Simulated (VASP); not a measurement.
# Te2Mo (Fm-3m) in VASP: further runs

The runs below take Te2Mo through relaxation of cell and atoms, single point, with PBE.

Everything below comes from runs of VASP 6.6.1. Logs are shortened: lines on timing, memory, paths and dates and some standing lists are left out, and cuts for length are marked.

## (1) The cell of the first run

It takes space group Fm-3m (No. 225, cubic). The conventional cell has a = 7.144 Å, b = 7.144 Å, c = 7.144 Å, α = 90.00°, β = 90.00°, γ = 90.00°. Within 4.1 Å of Te (site symmetry -43m) lie 4 Mo at 3.09 Å and 6 Te at 3.57 Å. Within 4.1 Å of Mo (site symmetry m-3m) lie 8 Te at 3.09 Å.

## (2) Relaxation of cell and atoms, PBE

INCAR reads:

```
ALGO = Normal ; EDIFF = 1E-7
EDIFFG = -0.04 ; ENCUT = 500
GGA = PE ; GGA_COMPAT = F
IBRION = 2 ; ISIF = 3
ISMEAR = 0 ; LASPH = T
LCHARG = F ; LREAL = F
LWAVE = F ; NELM = 120
NELMIN = 4 ; NSW = 90
PREC = Accurate ; SIGMA = 0.1
```

KPOINTS reads:

```
k-points
0
Gamma
  4 4 4
```

POSCAR reads:

```
Te2Mo
1.0
    0.0000000000      3.5719512200      3.5719512200
    3.5719512200      0.0000000000      3.5719512200
    3.5719512200      3.5719512200      0.0000000000
Te Mo
2 1
Direct
    0.2500000000      0.2500000000      0.2500000000
    0.7500000000      0.7500000000      0.7500000000
    0.0000000000      0.0000000000      0.0000000000
```

Potentials or basis: VASP PAW PBE potentials, release 64 (Te, Mo_sv).

On the command line:

```sh
> cat potpaw_PBE.64/Te/POTCAR potpaw_PBE.64/Mo_sv/POTCAR > POTCAR
> mpirun -np 1 vasp_std > vasp.out
```

OUTCAR:

```text
EDIFF = 1E-7
   EDIFFG = -0.04
   ENCUT = 500
   GGA = PE
   IBRION = 2
   ISIF = 3
   ISMEAR = 0
   LASPH = T
   LREAL = F
   NELM = 120
   NELMIN = 4
   NSW = 90
   PREC = Accurate

 ion  position               nearest neighbor table
   1  0.250  0.250  0.250-   3 3.09   3 3.09   3 3.09   3 3.09   2 3.57   2 3.57   2 3.57   2 3.57
                             2 3.57   2 3.57
   2  0.750  0.750  0.750-   3 3.09   3 3.09   3 3.09   3 3.09   1 3.57   1 3.57   1 3.57   1 3.57
                             1 3.57   1 3.57
   3  0.000  0.000  0.000-   2 3.09   2 3.09   2 3.09   1 3.09   2 3.09   1 3.09   1 3.09   1 3.09

  LATTYP: Found a face centered cubic cell.
 ALAT       =     7.1439024400

  Lattice vectors:

 A1 = (   0.0000000000,   3.5719512200,   3.5719512200)
 A2 = (   3.5719512200,   0.0000000000,   3.5719512200)
 A3 = (   3.5719512200,   3.5719512200,   0.0000000000)

Analysis of symmetry for initial positions (statically):
=====================================================================
 Subroutine PRICEL returns:
 Original cell was already a primitive cell.

 Routine SETGRP: Setting up the symmetry group for a
 face centered cubic supercell.

 Subroutine GETGRP returns: Found 48 space group operations
 (whereof 48 operations were pure point group operations)
 out of a pool of 48 trial point group operations.

The static configuration has the point symmetry O_h .

Analysis of symmetry for dynamics (positions and initial velocities):
=====================================================================
 Subroutine PRICEL returns:
 Original cell was already a primitive cell.

 Routine SETGRP: Setting up the symmetry group for a
 face centered cubic supercell.

 Subroutine GETGRP returns: Found 48 space group operations
 (whereof 48 operations were pure point group operations)
 out of a pool of 48 trial point group operations.

The dynamic configuration has the point symmetry O_h .

 Subroutine INISYM returns: Found 48 space group operations
 (whereof 48 operations are pure point group operations),
 and found     1 'primitive' translations

----------------------------------------------------------------------------------------

                                     Primitive cell

  volume of cell :      91.1479

  direct lattice vectors                    reciprocal lattice vectors
     0.000000000  3.571951220  3.571951220    -0.139979515  0.139979515  0.139979515
     3.571951220  0.000000000  3.571951220     0.139979515 -0.139979515  0.139979515
     3.571951220  3.571951220  0.000000000     0.139979515  0.139979515 -0.139979515

  length of vectors
     5.051501859  5.051501859  5.051501859     0.242451632  0.242451632  0.242451632

  position of ions in fractional coordinates (direct lattice)
     0.250000000  0.250000000  0.250000000
     0.750000000  0.750000000  0.750000000
     0.000000000  0.000000000  0.000000000

  ion indices of the primitive-cell ions
   primitive index   ion index
                 1           1
                 2           2
                 3           3

----------------------------------------------------------------------------------------

 KPOINTS: k-points

Automatic generation of k-mesh.
 Grid dimensions read from file:
 generate k-points for:    4    4    4

 Generating k-lattice:

  Cartesian coordinates                     Fractional coordinates (reciprocal lattice)
    -0.034994879  0.034994879  0.034994879     0.250000000  0.000000000  0.000000000
     0.034994879 -0.034994879  0.034994879     0.000000000  0.250000000  0.000000000
     0.034994879  0.034994879 -0.034994879     0.000000000  0.000000000  0.250000000

  Length of vectors
     0.060612908  0.060612908  0.060612908

  Shift w.r.t. Gamma in fractional coordinates (k-lattice)
     0.000000000  0.000000000  0.000000000

 Subroutine IBZKPT returns following result:
 ===========================================

 Found      8 irreducible k-points:

 Following reciprocal coordinates:
            Coordinates               Weight
  0.000000  0.000000  0.000000      1.000000
  0.250000  0.000000  0.000000      8.000000
  0.500000  0.000000  0.000000      4.000000
  0.250000  0.250000  0.000000      6.000000
  0.500000  0.250000  0.000000     24.000000
 -0.250000  0.250000  0.000000     12.000000
  0.500000  0.500000  0.000000      3.000000
 -0.250000  0.500000  0.250000      6.000000
   k-points           NKPTS =      8   k-points in BZ     NKDIM =      8   number of bands    NBANDS=     17
   number of dos      NEDOS =    301   number of ions     NIONS =      3
   total plane-waves  NPLWV =  64000
   dimension x,y,z NGX =    40 NGY =   40 NGZ =   40
   dimension x,y,z NGXF=    80 NGYF=   80 NGZF=   80
   ions per type =               2   1
   NGX,Y,Z   is equivalent  to a cutoff of  13.16, 13.16, 13.16 a.u.
   NGXF,Y,Z  is equivalent  to a cutoff of  26.33, 26.33, 26.33 a.u.
 SYSTEM =  unknown system
   PREC   = accura    normal or accurate (medium, high low for compatibility)
   ISTART =      0    job   : 0-new  1-cont  2-samecut
   ICHARG =      2    charge: 1-file 2-atom 10-const
   ISPIN  =      1    spin polarized calculation?
   LNONCOLLINEAR =      F non collinear calculations
   LSORBIT =      F    spin-orbit coupling
   LASPH  =      T    aspherical Exc in radial PAW
   ENCUT  =  500.0 eV  36.75 Ry    6.06 a.u.   9.21  9.21  9.21*2*pi/ulx,y,z
   NELM   =    120;   NELMIN=  4; NELMDL= -5     # of ELM steps
   EDIFF  = 0.1E-06   stopping-criterion for ELM
   LREAL  =      F    real-space projection
   EDIFFG = -.4E-01   stopping-criterion for IOM
   NSW    =     90    number of steps for IOM
   IBRION =      2    ionic relax: 0-MD 1-quasi-New 2-CG
   NFREE  =      1    steps in history (QN), initial steepest desc. (CG)
   ISIF   =      3    stress and relaxation
   ISYM   =      2    0-nonsym 1-usesym 2-fastsym
   POTIM  = 0.5000    time-step for ionic-motion
   TEBEG  =    0.0;   TEEND  =   0.0 temperature during run
   PSTRESS=    0.0 pullay stress
   NELECT =      26.0000    total number of electrons
   NUPDOWN=      -1.0000    fix difference up-down
   EMIN   =  10.00;   EMAX   =-10.00  energy-range for DOS
   EFERMI =   0.00;   METHOD = LEGACY
   ISMEAR =     0;   SIGMA  =   0.10  broadening in eV -4-tet -1-fermi 0-gaus
   EFERMI_NEDOS =   21; number of points for ismear=-14 and -15
   IALGO  =     38    algorithm
   IMIX   =      4    mixing-type and parameters
     AMIX     =   0.40;   BMIX     =  1.00
     AMIX_MAG =   1.60;   BMIX_MAG =  1.00
  volume/ion in A,a.u.               =      30.38       205.03
  Fermi-wavevector in a.u.,A,eV,Ry     =   1.077665  2.036491 15.801286  1.161362
  Thomas-Fermi vector in A             =   2.213583
   LORBIT       =      0    0 simple, 1 ext, 2 COOP (PROOUT), +10 PAW based schemes
   GGA     = PE    functional components
   LHFCALC =     F    Hartree Fock is set to
   AEXX    =    0.0000 exact exchange contribution
   IVDW    =     0    specifies the selected vdW correction
   LEPSILON=     F    determine dielectric tensor
   LRPA    =     F    only Hartree local field effects (RPA)
 conjugate gradient relaxation of ions
 non-spin polarized calculation
 Gauss-broadening in eV      SIGMA  =   0.10
  energy-cutoff  :      500.00
  volume of cell :       91.15
 maximum number of plane-waves:      2332
 NGX is ok and might be reduce to    40
   NGX = 19   NGY = 19   NGZ = 19

--------------------------------------- Ionic step        1  -------------------------------------------

 number of electron      26.0000001 magnetization

 Free energy of the ion-electron system (eV)
  ---------------------------------------------------
  ext. energy  EPLUGINS =         0.00000000
  ---------------------------------------------------
  free energy    TOTEN  =       -15.75046585 eV

  energy without entropy =      -15.70934621  energy(sigma->0) =      -15.72990603

 E-fermi :   6.0282     XC(G=0):  -9.5650

 val. band max:        5.9958373139   @ k =   0.5000   0.5000   0.0000
 cond. band min:       6.0450324499   @ k =   0.5000   0.2500   0.0000
 fundamental gap:      0.0491951360
 Fermi energy:         6.0282492296

 k-point     1 :       0.0000    0.0000    0.0000
  band No.  band energies     occupation
      1     -54.8806      2.00000
      2     -28.9296      2.00000
      3     -28.9296      2.00000
      4     -28.9296      2.00000
      5      -6.2386      2.00000
      6      -3.2798      2.00000
[... 9 lines left out ...]
     16       8.3587      0.00000
     17       8.3587      0.00000
[... 364 lines left out ...]
 POSITION                                       TOTAL-FORCE (eV/Angst)
 -----------------------------------------------------------------------------------
      1.59930      1.59930      1.59930        -0.000000     -0.000000     -0.000000
      4.79790      4.79790      4.79790         0.000000      0.000000     -0.000000
      0.00000      3.19860      3.19860         0.000000      0.000000      0.000000
 -----------------------------------------------------------------------------------
    total drift:                               -0.000000     -0.000000      0.000000

  FREE ENERGIE OF THE ION-ELECTRON SYSTEM (eV)
  ---------------------------------------------------
  free  energy   TOTEN  =       -16.1138091448 eV

  energy  without entropy=      -16.0951431790  energy(sigma->0) =      -16.10447616

--------------------------------------- Ionic step        3  -------------------------------------------

 number of electron      26.0000000 magnetization

 Free energy of the ion-electron system (eV)
  ---------------------------------------------------
  ext. energy  EPLUGINS =         0.00000000
  ---------------------------------------------------
  free energy    TOTEN  =       -16.47955619 eV

  energy without entropy =      -16.45448754  energy(sigma->0) =      -16.46702186

 E-fermi :   8.4586     XC(G=0): -10.4999

 val. band max:        8.3796092744   @ k =   0.5000   0.5000   0.0000
 cond. band min:       8.4933453380   @ k =   0.5000   0.2500   0.0000
 fundamental gap:      0.1137360635
 Fermi energy:         8.4586274525

 k-point     1 :       0.0000    0.0000    0.0000
  band No.  band energies     occupation
      1     -52.0648      2.00000
      2     -26.1779      2.00000
      3     -26.1779      2.00000
      4     -26.1779      2.00000
      5      -4.9739      2.00000
      6      -0.5255      2.00000
[... 9 lines left out ...]
     16      11.6819      0.00000
     17      12.0371      0.00000
[... 160 lines left out ...]
 POSITION                                       TOTAL-FORCE (eV/Angst)
 -----------------------------------------------------------------------------------
      1.66973      1.66973      1.66973        -0.000000     -0.000000     -0.000000
      5.00920      5.00920      5.00920         0.000000      0.000000      0.000000
      0.00000      0.00000      0.00000         0.000000      0.000000      0.000000
 -----------------------------------------------------------------------------------
    total drift:                               -0.000000      0.000000      0.000000

  FREE ENERGIE OF THE ION-ELECTRON SYSTEM (eV)
  ---------------------------------------------------
  free  energy   TOTEN  =       -16.4795561926 eV

  energy  without entropy=      -16.4544875356  energy(sigma->0) =      -16.46702186

 reached required accuracy - stopping structural energy minimisation
```

It took 63 s on 1 thread of Intel Xeon Platinum 8488C (Sapphire Rapids), shared host; peak memory 0.24 GiB.

Results:

- Free energy: -16.4796 eV
- Relaxed volume: 24.83 Å³/atom
- Relaxed cell: a = 4.723 Å, b = 4.723 Å, c = 4.723 Å, α = 60.00°, β = 60.00°, γ = 60.00°
- Space group after relaxing (to 0.05 Å): Fm-3m (No. 225)
- Energy gained by relaxing: 243.0 meV/atom
- Ionic steps: 3
- Pressure after relaxing: -0.2 GPa
- Band gap on the k mesh: zero (band 13 reaches 8.79 eV, above the bottom of band 14 at 8.10 eV)

The path:
```
step  energy change (eV)  largest force (eV/Å)  pressure (GPa)  volume (Å³)
   1              0.0000                0.0000          -11.43        91.15
   2             -0.3633                0.0000           14.77        65.45
   3             -0.7291                0.0000           -0.19        74.48
```

Final structure:
```yaml
crystal:
  lattice:
    - [0.00000, 3.33947, 3.33947]
    - [3.33947, 0.00000, 3.33947]
    - [3.33947, 3.33947, 0.00000]
  atoms:
    - { symbol: Te, position: [0.25000, 0.25000, 0.25000] }
    - { symbol: Te, position: [0.75000, 0.75000, 0.75000] }
    - { symbol: Mo, position: [0.00000, 0.00000, 0.00000] }
```

Caveat: the k points lie up to 0.41 Å⁻¹ apart in the final cell; the volume moved by over 15 % at a fixed basis, so the end points are rough; spin-orbit coupling is left out, which moves the levels of the heavy elements.

## (3) Single point, PBE, collinear spin, ferromagnetic start

This run uses another cell than the first one, of 24.80 Å³/atom, 0.816 times its volume.

INCAR reads:

```
PREC = Accurate
ENCUT = 500
EDIFF = 1E-6
ISMEAR = 0
SIGMA = 0.1
LREAL = False
LASPH = True
NELM = 200
ALGO = Normal
ISIF = 2
LWAVE = False
LCHARG = False
ISPIN = 2
MAGMOM = 0 0 1
LORBIT = 11
LMAXMIX = 4
GGA = PE
NBANDS = 24
GGA_COMPAT = False
```

KPOINTS reads:

```
regular mesh
0
Gamma
  4 4 4
```

POSCAR reads:

```
Te2Mo
1.0
    0.0000000000      3.3384274311      3.3384274311
    3.3384274311      0.0000000000      3.3384274311
    3.3384274311      3.3384274311      0.0000000000
Te Mo
2 1
Direct
    0.2500000000      0.2500000000      0.2500000000
    0.7500000000      0.7500000000      0.7500000000
    0.0000000000      0.0000000000      0.0000000000
```

Potentials or basis: VASP PAW PBE potentials, release 64 (Te, Mo_sv).

On the command line:

```sh
> cat potpaw_PBE.64/Te/POTCAR potpaw_PBE.64/Mo_sv/POTCAR > POTCAR
> mpirun -np 1 vasp_std > vasp.out
```

Run time: 53 s. Hardware: 1 thread of Intel Xeon Platinum 8488C (Sapphire Rapids), shared host; peak memory 0.23 GiB.

Results (log left out):

* Free energy: -16.6177 eV
* Pressure: 2.9 GPa
* Net moment: 1.65 μB per cell
* Site moments: Te -0.03; Mo +1.38 μB
* Valence electrons inside the program's atomic spheres: Te 3.39; Mo 12.28

Levels at points of the mesh, in eV from the Fermi level:
Spin up:
| k point | band 12 | band 13 | band 14 | band 15 | band 16 | band 17 |
| --- | --- | --- | --- | --- | --- | --- |
| (0.00, 0.00, 0.00) | 0.05 | 0.05 | 0.05 | 2.69 | 2.69 | 2.69 |
| (0.50, 0.00, 0.00) | -2.41 | -1.26 | -1.26 | 0.70 | 2.59 | 2.59 |
| (0.50, 0.50, 0.00) | -1.56 | -1.11 | 0.64 | 2.22 | 3.27 | 3.43 |
Spin down:
```
           k point  band 9  band 10  band 11  band 12  band 13  band 14  band 15  band 16
(0.00, 0.00, 0.00)   -4.91    -0.24    -0.24     0.08     0.08     0.08     3.16     3.16
(0.50, 0.00, 0.00)   -3.21    -2.56    -2.56    -2.37    -0.06    -0.06     1.27     3.27
(0.50, 0.50, 0.00)   -4.68    -1.68    -1.68    -0.48     0.40     1.27     2.20     3.60
```

Caveat: the k points lie up to 0.41 Å⁻¹ apart; spin-orbit coupling is left out, which moves the levels of the heavy elements.

## (4) Single point, PBE, collinear spin, ferromagnetic start

This run uses another cell than the first one, of 25.46 Å³/atom, 0.838 times its volume.

INCAR reads:

```
ALGO     = Normal         # electronic algorithm
EDIFF    = 1E-6           # SCF threshold, eV
ENCUT    = 500            # plane-wave cutoff, eV
GGA      = PE             # functional
GGA_COMPAT= F            
ISIF     = 2              # what is computed and relaxed
ISMEAR   = 0              # smearing method
ISPIN    = 2              # spin polarisation
LASPH    = T              # aspherical terms in the spheres
LCHARG   = F              # write CHGCAR
LMAXMIX  = 4              # l up to which the mixer works
LORBIT   = 11             # projections on sites
LREAL    = F              # projectors in reciprocal space
LWAVE    = F              # write WAVECAR
MAGMOM   = 0 0 1.43       # initial moments
NBANDS   = 24             # bands
NELM     = 200            # most SCF steps
PREC     = Accurate       # precision mode
SIGMA    = 0.1            # smearing width, eV
```

KPOINTS reads:

```
k-points
0
Gamma
  12 12 12
```

POSCAR reads:

```
Te2Mo
1.0
    0.0000000000      3.3676248242      3.3676248242
    3.3676248242      0.0000000000      3.3676248242
    3.3676248242      3.3676248242      0.0000000000
Te Mo
2 1
Direct
    0.2500000000      0.2500000000      0.2500000000
    0.7500000000      0.7500000000      0.7500000000
    0.0000000000      0.0000000000      0.0000000000
```

On the command line:

```sh
> cat potpaw_PBE.64/Te/POTCAR potpaw_PBE.64/Mo_sv/POTCAR > POTCAR
> mpirun -np 1 vasp_std > vasp.out
```

Run time: 4.6 min. Hardware: 1 thread of Intel Xeon Platinum 8488C (Sapphire Rapids), shared host; peak memory 0.36 GiB.

Results (log left out):

```
Free energy                                           : -16.5732 eV
Pressure                                              : 0.0 GPa
Net moment                                            : 1.63 μB per cell
Site moments                                          : Te -0.02; Mo +1.35 μB
Valence electrons inside the program's atomic spheres : Te 3.37; Mo 12.24
```

Levels at points of the mesh, in eV from the Fermi level:
Spin up:
| k point | band 10 | band 11 | band 12 | band 13 | band 14 | band 15 | band 16 | band 17 | band 18 | band 19 |
| --- | --- | --- | --- | --- | --- | --- | --- | --- | --- | --- |
| (0.00, 0.00, 0.00) | -1.54 | -1.54 | -0.06 | -0.06 | -0.06 | 2.51 | 2.51 | 2.51 | 3.12 | 3.12 |
| (0.50, 0.00, 0.00) | -2.65 | -2.65 | -2.45 | -1.26 | -1.26 | 0.54 | 2.43 | 2.43 | 5.94 | 6.35 |
| (0.50, 0.50, 0.00) | -2.14 | -2.14 | -1.55 | -1.11 | 0.49 | 2.03 | 3.18 | 3.22 | 3.22 | 6.20 |
Spin down:
| k point | band 10 | band 11 | band 12 | band 13 | band 14 | band 15 |
| --- | --- | --- | --- | --- | --- | --- |
| (0.00, 0.00, 0.00) | -0.28 | -0.28 | -0.02 | -0.02 | -0.02 | 3.00 |
| (0.50, 0.00, 0.00) | -2.58 | -2.58 | -2.41 | -0.10 | -0.10 | 1.14 |
| (0.50, 0.50, 0.00) | -1.68 | -1.68 | -0.51 | 0.33 | 1.15 | 2.01 |

Caveat: spin-orbit coupling is left out, which moves the levels of the heavy elements.

## (5) The runs side by side

```tsv
task	spin	cell	k mesh	gap on the mesh (eV)	pressure (GPa)	moment (μB)
relaxation of cell and atoms	off	relaxed from a = 5.052 Å, angles 60.0°, 3 atoms	4 × 4 × 4	none	-0.2	-
single point	collinear, ferromagnetic start	a = 4.721 Å, angles 60.0°, 3 atoms	4 × 4 × 4	none	2.9	1.65
single point	collinear, ferromagnetic start	a = 4.763 Å, angles 60.0°, 3 atoms	12 × 12 × 12	none	0.0	1.63
```

Alike in all rows: level PBE; potentials or basis VASP PAW PBE potentials, release 64 (Te, Mo_sv); cutoff (eV) 500; smearing gaussian 0.1 eV.

Caveats: some runs use coarse meshes; spin-orbit coupling is left out, which moves the levels of the heavy elements; the volume moved by over 15 % at a fixed basis, so the end points are rough (some runs).

Total energies depend on the potentials used, so only differences within one code and one set of settings carry meaning.
